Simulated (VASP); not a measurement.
# Se (P3_121) in VASP: a series of runs, part 2 of 2

VASP 6.6.1.

## Step 5: Relaxation of shape and atoms at fixed volume, PBE (30.72 Å³/atom)

This run uses another cell than the first one, of 30.72 Å³/atom.

INCAR

```
SYSTEM = Se
PREC     = Accurate       ! precision mode
ENCUT    = 600            ! plane-wave cutoff, eV
EDIFF    = 1E-6           ! SCF threshold, eV
ISMEAR   = 0              ! smearing method
SIGMA    = 0.02           ! smearing width, eV
LREAL    = .FALSE.        ! projectors in reciprocal space
LASPH    = .TRUE.         ! aspherical terms in the spheres
NELM     = 80             ! most SCF steps
ALGO     = Normal         ! electronic algorithm
ISIF     = 4              ! what is computed and relaxed
LWAVE    = .FALSE.        ! write WAVECAR
LCHARG   = .FALSE.        ! write CHGCAR
GGA      = PE             ! functional
IBRION   = 2              ! ionic algorithm
NSW      = 50             ! ionic steps
EDIFFG   = -0.01          ! ionic threshold
```

KPOINTS

```
Automatic mesh
0
G
  6 6 6
  0 0 0
```

POSCAR

```
Se
1.0
    4.5705275502      0.0000000000      0.0000000000
   -2.2852637751      3.9581929672      0.0000000000
    0.0000000000      0.0000000000      5.0935928419
Se
3
Direct
    0.2185979076      0.0000000000      0.3333333333
    0.0000000000      0.2185979076      0.6666666667
    0.7814020924      0.7814020924      0.0000000000
```

Run with:

```bash
cat potpaw_PBE.64/Se/POTCAR > POTCAR
mpirun -np 1 vasp_std > vasp.out
```

Wall time 2.1 min (1 thread of Intel Xeon Platinum 8488C (Sapphire Rapids), shared host); peak memory 0.25 GiB.

The run converged. Its results:

```
Free energy               : -10.5099 eV
Energy gained by relaxing : 2.9 meV/atom
Ionic steps               : 6
Pressure after relaxing   : -0.1 GPa
Band gap on the k mesh    : 1.09 eV (least direct gap 1.33 eV)
```

Forces on the atoms (eV/Å):
```
Se   0.003  0.000  0.000
Se  -0.001  0.002  0.000
Se  -0.001 -0.002  0.000
```

The path:
| step | energy change (eV) | largest force (eV/Å) | pressure (GPa) | volume (Å³) |
| --- | --- | --- | --- | --- |
| 1 | 0.0000 | 0.2541 | -1.22 | 92.15 |
| 2 | -0.0076 | 0.0660 | -0.48 | 92.15 |
| 3 | -0.0083 | 0.0145 | -0.18 | 92.15 |
| 4 | -0.0083 | 0.0204 | -0.15 | 92.15 |
| 5 | -0.0086 | 0.0133 | -0.13 | 92.15 |
| 6 | -0.0088 | 0.0029 | -0.11 | 92.15 |

Final structure:
```
CELL_PARAMETERS angstrom
4.59654 0.00000 0.00000
-2.29827 3.98072 0.00000
0.00000 0.00000 5.03611
ATOMIC_POSITIONS crystal
Se 0.21512 0.00000 0.33333
Se 0.00000 0.21512 0.66667
Se 0.78488 0.78488 0.00000
```

Levels at points of the mesh, in eV from the valence-band top:
| k point | band 6 | band 7 | band 8 | band 9 | band 10 | band 11 | band 12 | band 13 |
| --- | --- | --- | --- | --- | --- | --- | --- | --- |
| (0.00, 0.00, 0.00) | -3.36 | -1.84 | -1.84 | -0.30 | 2.01 | 2.01 | 2.36 | 5.77 |
| (0.50, 0.00, 0.00) | -2.99 | -2.49 | -1.71 | -0.82 | 2.07 | 2.50 | 3.79 | 5.81 |
| (0.00, 0.00, 0.50) | -3.24 | -1.27 | -1.27 | -0.88 | 1.40 | 1.45 | 1.45 | 6.60 |
| (0.50, 0.00, 0.50) | -3.91 | -1.46 | -1.03 | 0.00 | 1.57 | 2.62 | 2.98 | 6.37 |

## Step 6: Relaxation of shape and atoms at fixed volume, PBE (31.61 Å³/atom)

INCAR

```
PREC = Accurate ; ENCUT = 600
EDIFF = 1E-6 ; ISMEAR = 0
SIGMA = 0.02 ; LREAL = F
LASPH = T ; NELM = 80
ALGO = Normal ; ISIF = 4
LWAVE = F ; LCHARG = F
GGA = PE ; IBRION = 2
NSW = 50 ; EDIFFG = -0.01
```

KPOINTS

```
Automatic mesh
0
Gamma
  6 6 6
```

POSCAR

```
Se
1.0
    4.6380686467      0.0000000000      0.0000000000
   -2.3190343233      4.0166852725      0.0000000000
    0.0000000000      0.0000000000      5.0903914986
Se
3
Direct
    0.2146772546      0.0000000000      0.3333333333
    0.0000000000      0.2146772546      0.6666666667
    0.7853227454      0.7853227454      0.0000000000
```

Potentials or basis: VASP PAW PBE potentials, release 64 (Se).

Run with:

```bash
cat potpaw_PBE.64/Se/POTCAR > POTCAR
mpirun -np 1 vasp_std > vasp.out
```

Wall time 2.3 min (1 thread of Intel Xeon Platinum 8488C (Sapphire Rapids), shared host); peak memory 0.26 GiB.

It converged, with:

| Quantity | Value |
| --- | --- |
| Free energy | -10.5074 eV |
| Energy gained by relaxing | 2.9 meV/atom |
| Ionic steps | 6 |
| Pressure after relaxing | -0.2 GPa |
| Band gap on the k mesh | 1.16 eV (least direct gap 1.40 eV) |

Forces in eV/Å, atoms in the order of the input:
```
Se   0.003  0.000  0.000
Se  -0.001  0.002  0.000
Se  -0.001 -0.002  0.000
```

The path:
| step | energy change (eV) | largest force (eV/Å) | pressure (GPa) | volume (Å³) |
| --- | --- | --- | --- | --- |
| 1 | 0.0000 | 0.2451 | -1.25 | 94.83 |
| 2 | -0.0074 | 0.0542 | -0.53 | 94.83 |
| 3 | -0.0080 | 0.0206 | -0.25 | 94.83 |
| 4 | -0.0080 | 0.0265 | -0.23 | 94.83 |
| 5 | -0.0084 | 0.0165 | -0.21 | 94.83 |
| 6 | -0.0086 | 0.0028 | -0.19 | 94.83 |

Final structure:
```yaml
crystal:
  lattice:
    - [4.66719, 0.00000, 0.00000]
    - [-2.33360, 4.04191, 0.00000]
    - [0.00000, 0.00000, 5.02706]
  atoms:
    - { symbol: Se, position: [0.21155, 0.00000, 0.33333] }
    - { symbol: Se, position: [0.00000, 0.21155, 0.66667] }
    - { symbol: Se, position: [0.78845, 0.78845, 0.00000] }
```

Levels at points of the mesh, in eV from the valence-band top:
| k point | band 6 | band 7 | band 8 | band 9 | band 10 | band 11 | band 12 | band 13 |
| --- | --- | --- | --- | --- | --- | --- | --- | --- |
| (0.00, 0.00, 0.00) | -3.30 | -1.83 | -1.83 | -0.28 | 2.08 | 2.08 | 2.44 | 5.67 |
| (0.50, 0.00, 0.00) | -2.92 | -2.41 | -1.72 | -0.77 | 2.14 | 2.57 | 3.76 | 5.96 |
| (0.00, 0.00, 0.50) | -3.25 | -1.22 | -1.22 | -0.82 | 1.45 | 1.52 | 1.52 | 6.68 |
| (0.50, 0.00, 0.50) | -3.87 | -1.36 | -0.94 | 0.00 | 1.59 | 2.61 | 3.02 | 6.39 |

A k mesh can miss the band edges.

## Step 7: Summary

| task | cell | cutoff (eV) | gap on the mesh (eV) | pressure (GPa) | relaxed volume (Å³/atom) |
| --- | --- | --- | --- | --- | --- |
| single point | a = 4.665, b = 4.665, c = 5.031 Å, angles 90.0, 90.0, 120.0°, 3 atoms, atomic positions A | 520 | 1.15 | -0.1 | - |
| relaxation of shape and atoms at fixed volume | relaxed from a = 4.410, b = 4.410, c = 4.993 Å, angles 90.0, 90.0, 120.0°, 3 atoms, atomic positions B | 600 | 0.88 | 0.4 | 28.03 |
| relaxation of shape and atoms at fixed volume | relaxed from a = 4.480, b = 4.480, c = 4.993 Å, angles 90.0, 90.0, 120.0°, 3 atoms, atomic positions C | 600 | 0.95 | 0.2 | 28.93 |
| relaxation of shape and atoms at fixed volume | relaxed from a = 4.571, b = 4.571, c = 5.094 Å, angles 90.0, 90.0, 120.0°, 3 atoms, atomic positions C | 600 | 1.09 | -0.1 | 30.72 |
| relaxation of shape and atoms at fixed volume | relaxed from a = 4.638, b = 4.638, c = 5.090 Å, angles 90.0, 90.0, 120.0°, 3 atoms, atomic positions D | 600 | 1.16 | -0.2 | 31.61 |

Alike in all rows: level PBE; potentials or basis VASP PAW PBE potentials, release 64 (Se); no spin polarisation; k mesh 6 × 6 × 6; smearing gaussian 0.02 eV.

Total energies depend on the potentials used, so only differences within one code and one set of settings carry meaning.
